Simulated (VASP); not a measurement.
# SnO2 (P4_2/mnm) in VASP: single point with r2SCAN

Aim: the single point of SnO2 with r2SCAN.

All numbers are computed with VASP 6.6.1; they aren't measurements. Logs are shortened: lines on timing, memory, paths and dates and some standing lists are left out, and cuts for length are marked.

**1. The cell of the first run**

It takes space group P4_2/mnm (No. 136, tetragonal). Conventional cell: a = 4.761 Å, b = 4.761 Å, c = 3.200 Å, α = 90.00°, β = 90.00°, γ = 90.00°. Sn (site symmetry mmm) has 6 O at 2.06 to 2.07 Å within 2.7 Å. O (site symmetry m2m) has 3 Sn at 2.06 to 2.07 Å and 1 O at 2.61 Å within 2.7 Å.

**2. Single point, r2SCAN**

Contents of POSCAR:

```
SnO2
1.0
   -3.2001425945      3.3663035207      3.3663032624
    3.2001425945     -3.3663035207      3.3663032624
    3.2001425945      3.3663035207     -3.3663032624
Sn O
4 8
Direct
    1.0000000000      0.2500000000      0.7500000000
    0.0000000000      0.7500000000      0.2500000000
    0.5000000000      0.5000000000      0.5000000000
    0.5000000000      0.0000000000      0.0000000000
    0.1940958877      0.1940958877      0.5000000000
    0.6940958746      0.7500000000      0.9440958746
    0.1940958877      0.6940958877      1.0000000000
    0.3059041254      0.7500000000      0.5559041254
    0.6940958746      0.2500000000      0.4440958746
    0.3059041254      0.2500000000      0.0559041254
    0.8059041123      0.3059041123      0.0000000000
    0.8059041123      0.8059041123      0.5000000000
```

Contents of INCAR.step1:

```
PREC = Accurate ; ENCUT = 520
ISMEAR = -1 ; SIGMA = 0.02
LREAL = False ; LASPH = True
NELM = 80 ; NBANDS = 64
GGA = PE ; ALGO = Normal
EDIFF = 1E-4 ; LWAVE = True
LCHARG = False
```

Contents of INCAR.step2:

```
PREC = Accurate ; ENCUT = 520
EDIFF = 1E-7 ; ISMEAR = -1
SIGMA = 0.02 ; LREAL = False
LASPH = True ; NELM = 80
ALGO = Normal ; ISIF = 2
LWAVE = False ; LCHARG = False
METAGGA = R2SCAN ; LMIXTAU = True
NBANDS = 64 ; ISTART = 1
```

Contents of KPOINTS:

```
Automatic mesh
0
Gamma
  6 6 6
```

Potentials or basis: VASP PAW PBE potentials, release 64 (Sn_d, O).

Launch:

```console
$ cat potpaw_PBE.64/Sn_d/POTCAR potpaw_PBE.64/O/POTCAR > POTCAR
$ cp INCAR.step1 INCAR
$ mpirun -np 1 vasp_std > vasp.out
$ cp INCAR.step2 INCAR
$ mpirun -np 1 vasp_std > vasp.out
```

OUTCAR:

```text
PREC = Accurate
   ENCUT = 520
   EDIFF = 1E-7
   ISMEAR = -1
   LREAL = False
   LASPH = True
   NELM = 80
   ISIF = 2
   METAGGA = R2SCAN
   ISTART = 1

 ion  position               nearest neighbor table
   1  0.000  0.250  0.750-   9 2.06  10 2.06   5 2.07   7 2.07  11 2.07  12 2.07   2 3.20   2 3.20
                             4 3.73   3 3.73   4 3.73   3 3.73   3 3.73   4 3.73   4 3.73   3 3.73
   2  0.000  0.750  0.250-   6 2.06   8 2.06   7 2.07   5 2.07  11 2.07  12 2.07   1 3.20   1 3.20
                             3 3.73   4 3.73   3 3.73   4 3.73   4 3.73   4 3.73   3 3.73   3 3.73
   3  0.500  0.500  0.500-   5 2.06  12 2.06   8 2.07   9 2.07  10 2.07   6 2.07   4 3.20   4 3.20
                             1 3.73   2 3.73   1 3.73   2 3.73   1 3.73   2 3.73   1 3.73   2 3.73
   4  0.500  0.000  0.000-   7 2.06  11 2.06   8 2.07   9 2.07  10 2.07   6 2.07   3 3.20   3 3.20
                             2 3.73   1 3.73   2 3.73   1 3.73   1 3.73   1 3.73   2 3.73   2 3.73
   5  0.194  0.194  0.500-   3 2.06   2 2.07   1 2.07
   6  0.694  0.750  0.944-   2 2.06   3 2.07   4 2.07
   7  0.194  0.694  0.000-   4 2.06   2 2.07   1 2.07
   8  0.306  0.750  0.556-   2 2.06   3 2.07   4 2.07
   9  0.694  0.250  0.444-   1 2.06   3 2.07   4 2.07
  10  0.306  0.250  0.056-   1 2.06   3 2.07   4 2.07
  11  0.806  0.306  0.000-   4 2.06   2 2.07   1 2.07
  12  0.806  0.806  0.500-   3 2.06   2 2.07   1 2.07

  LATTYP: Found a body centered tetragonal cell.
 ALAT       =     6.7326070414
 C/A-ratio  =     0.9506399452

  Lattice vectors:

 A1 = (  -3.2001425945,   3.3663035207,  -3.3663032624)
 A2 = (  -3.2001425945,  -3.3663035207,   3.3663032624)
 A3 = (   3.2001425945,   3.3663035207,   3.3663032624)

Analysis of symmetry for initial positions (statically):
=====================================================================
 Subroutine PRICEL returns following result:

  LATTYP: Found a simple tetragonal cell.
 ALAT       =     4.7606719114
 C/A-ratio  =     0.6722039775

  Lattice vectors:

 A1 = (   0.0000000000,  -3.3663035207,  -3.3663032624)
 A2 = (   0.0000000000,   3.3663035207,  -3.3663032624)
 A3 = (   3.2001425945,   0.0000000000,   0.0000000000)

   2 primitive cells build up your supercell.

 Routine SETGRP: Setting up the symmetry group for a
 body centered tetragonal supercell.

 Subroutine GETGRP returns: Found 16 space group operations
 (whereof  4 operations were pure point group operations)
 out of a pool of 16 trial point group operations.
[... 146 lines left out ...]
   PSTRESS=    0.0 pullay stress
   NELECT =     104.0000    total number of electrons
   NUPDOWN=      -1.0000    fix difference up-down
   EMIN   =  10.00;   EMAX   =-10.00  energy-range for DOS
   EFERMI =   0.00;   METHOD = LEGACY
   ISMEAR =    -1;   SIGMA  =   0.02  broadening in eV -4-tet -1-fermi 0-gaus
   EFERMI_NEDOS =   21; number of points for ismear=-14 and -15
   IALGO  =     38    algorithm
   IMIX   =      4    mixing-type and parameters
     AMIX     =   0.40;   BMIX     =  1.00
     AMIX_MAG =   1.60;   BMIX_MAG =  1.00
  volume/ion in A,a.u.               =      12.09        81.57
  Fermi-wavevector in a.u.,A,eV,Ry     =   1.465235  2.768893 29.210540  2.146914
  Thomas-Fermi vector in A             =   2.581116
   LORBIT       =      0    0 simple, 1 ext, 2 COOP (PROOUT), +10 PAW based schemes
   METAGGA = R2SCAN    functional components
   LHFCALC =     F    Hartree Fock is set to
   AEXX    =    0.0000 exact exchange contribution
   IVDW    =     0    specifies the selected vdW correction
   LEPSILON=     F    determine dielectric tensor
   LRPA    =     F    only Hartree local field effects (RPA)
 non-spin polarized calculation
  energy-cutoff  :      520.00
  volume of cell :      145.06
 maximum number of plane-waves:      3939
 NGX is ok and might be reduce to    48

 number of electron     103.9999996 magnetization

 Free energy of the ion-electron system (eV)
  ---------------------------------------------------
  ext. energy  EPLUGINS =         0.00000000
  ---------------------------------------------------
  free energy    TOTEN  =      -169.26004232 eV

  energy without entropy =     -169.26004232  energy(sigma->0) =     -169.26004232

 E-fermi :   5.9626     XC(G=0): -11.9686

 val. band max:        5.5560866566   @ k =   0.0000   0.0000   0.0000
 cond. band min:       7.3500414260   @ k =   0.0000   0.0000   0.0000
 fundamental gap:      1.7939547694
 Fermi energy:         5.9625887596

 k-point     1 :       0.0000    0.0000    0.0000
  band No.  band energies     occupation
      1     -16.1810      2.00000
      2     -15.9113      2.00000
      3     -15.9113      2.00000
      4     -15.3892      2.00000
      5     -15.3892      2.00000
      6     -15.2687      2.00000
[... 1597 lines left out ...]
     63      17.4304      0.00000
     64      17.7657      0.00000

 [... further k-points ...]

------------------------ aborting loop because EDIFF is reached ----------------------------------------

  FORCE on cell =-STRESS in cart. coord.  units (eV):
  Direction    XX          YY          ZZ          XY          YZ          ZX
  --------------------------------------------------------------------------------------
  -------------------------------------------------------------------------------------
  Total        1.3395014      0.7985436      0.7985435      0.0000000      0.0000000     -0.0000000
  in kB       14.7951011      8.8200973      8.8200960      0.0000000      0.0000000     -0.0000000
  external PRESSURE =      10.8117648 kB  Pullay stress =       0.0000000 kB

 VOLUME and BASIS-vectors are now :
 -----------------------------------------------------------------------------
  energy-cutoff  :      520.00
  volume of cell :      145.06
      direct lattice vectors                 reciprocal lattice vectors
    -3.200142594  3.366303521  3.366303262     0.000000000  0.148530873  0.148530884
     3.200142594 -3.366303521  3.366303262     0.156243038  0.000000000  0.148530884
     3.200142594  3.366303521 -3.366303262     0.156243038  0.148530873  0.000000000

 POSITION                                       TOTAL-FORCE (eV/Angst)
 -----------------------------------------------------------------------------------
      3.20014      1.68315     -1.68315        -0.000000      0.000000     -0.000000
      3.20014     -1.68315      1.68315        -0.000000      0.000000     -0.000000
      1.60007      1.68315      1.68315        -0.000000      0.000000     -0.000000
     -1.60007      1.68315      1.68315        -0.000000      0.000000     -0.000000
      1.60007      1.68315     -0.37638        -0.000000      0.000000      0.028630
      3.20014      2.98992      1.68315        -0.000000      0.028630     -0.000000
      1.60007     -1.68315      2.98992        -0.000000      0.000000      0.028630
      3.20014      0.37638      1.68315         0.000000     -0.028630     -0.000000
      0.00000      2.98992      1.68315        -0.000000      0.028630     -0.000000
     -0.00000      0.37638      1.68315         0.000000     -0.028630     -0.000000
     -1.60007      1.68315      3.74268         0.000000     -0.000000     -0.028630
      1.60007      1.68315      3.74268         0.000000     -0.000000     -0.028630
 -----------------------------------------------------------------------------------
    total drift:                                0.000000      0.000000     -0.000000

  FREE ENERGIE OF THE ION-ELECTRON SYSTEM (eV)
  ---------------------------------------------------
  free  energy   TOTEN  =      -169.2600423204 eV

  energy  without entropy=     -169.2600423203  energy(sigma->0) =     -169.26004232
```

OUTCAR.step1:

```text
PREC = Accurate
   ENCUT = 520
   ISMEAR = -1
   LREAL = False
   LASPH = True
   NELM = 80
[... 1884 lines left out ...]
     -0.00000      0.37638      1.68315        -0.000000     -0.050556     -0.000000
     -1.60007      1.68315      3.74268        -0.000000      0.000000     -0.050556
      1.60007      1.68315      3.74268        -0.000000      0.000000     -0.050556
 -----------------------------------------------------------------------------------
    total drift:                                0.000000      0.000000     -0.000000

  FREE ENERGIE OF THE ION-ELECTRON SYSTEM (eV)
  ---------------------------------------------------
  free  energy   TOTEN  =       -74.4574958546 eV

  energy  without entropy=      -74.4574958546  energy(sigma->0) =      -74.45749585
```

OSZICAR.step1:

```text
N       E                     dE             d eps       ncg     rms          rms(c)
DAV:   1     0.161541449948E+04    0.16154E+04   -0.48558E+04  4512   0.259E+03
DAV:   2     0.262193515995E+03   -0.13532E+04   -0.12822E+04  4016   0.806E+02
DAV:   3    -0.581048971273E+02   -0.32030E+03   -0.31303E+03  4168   0.282E+02
DAV:   4    -0.860366433323E+02   -0.27932E+02   -0.27615E+02  4760   0.915E+01
DAV:   5    -0.868609302594E+02   -0.82429E+00   -0.82152E+00  4504   0.165E+01    0.225E+01
DAV:   6    -0.741938662322E+02    0.12667E+02   -0.42926E+01  6072   0.692E+01    0.817E+00
DAV:   7    -0.745145386213E+02   -0.32067E+00   -0.49662E+00  4336   0.911E+00    0.470E+00
DAV:   8    -0.744910276796E+02    0.23511E-01   -0.63235E-01  5344   0.595E+00    0.118E+00
DAV:   9    -0.744558593920E+02    0.35168E-01   -0.19477E-01  5752   0.458E+00    0.227E-01
DAV:  10    -0.744571979063E+02   -0.13385E-02   -0.14215E-02  5232   0.840E-01    0.790E-02
DAV:  11    -0.744574873225E+02   -0.28942E-03   -0.98542E-04  4840   0.226E-01    0.218E-02
DAV:  12    -0.744574958546E+02   -0.85320E-05   -0.52923E-05  2560   0.541E-02
   1 F= -.74457496E+02 E0= -.74457496E+02  d E =-.824339E-12
```

Wall time 18 min (1 thread of AMD EPYC 9R45 (Zen 5), shared host); peak memory 0.44 GiB.

What came out:

- Free energy: -169.2600 eV
- Pressure: 1.1 GPa
- Largest force: 0.029 eV/Å
- Band gap on the k mesh: 1.79 eV

Forces in eV/Å, atoms in the order of the input:
```
Sn   0.000  0.000  0.000
Sn   0.000  0.000  0.000
Sn   0.000  0.000  0.000
Sn   0.000  0.000  0.000
O    0.000  0.000  0.029
O    0.000  0.029  0.000
O    0.000  0.000  0.029
O    0.000 -0.029  0.000
O    0.000  0.029  0.000
O    0.000 -0.029  0.000
O    0.000  0.000 -0.029
O    0.000  0.000 -0.029
```

Caveat: the PAW data sets were made with another functional, which shifts forces and pressure a little; spin-orbit coupling is left out, which moves the levels of the heavy elements.
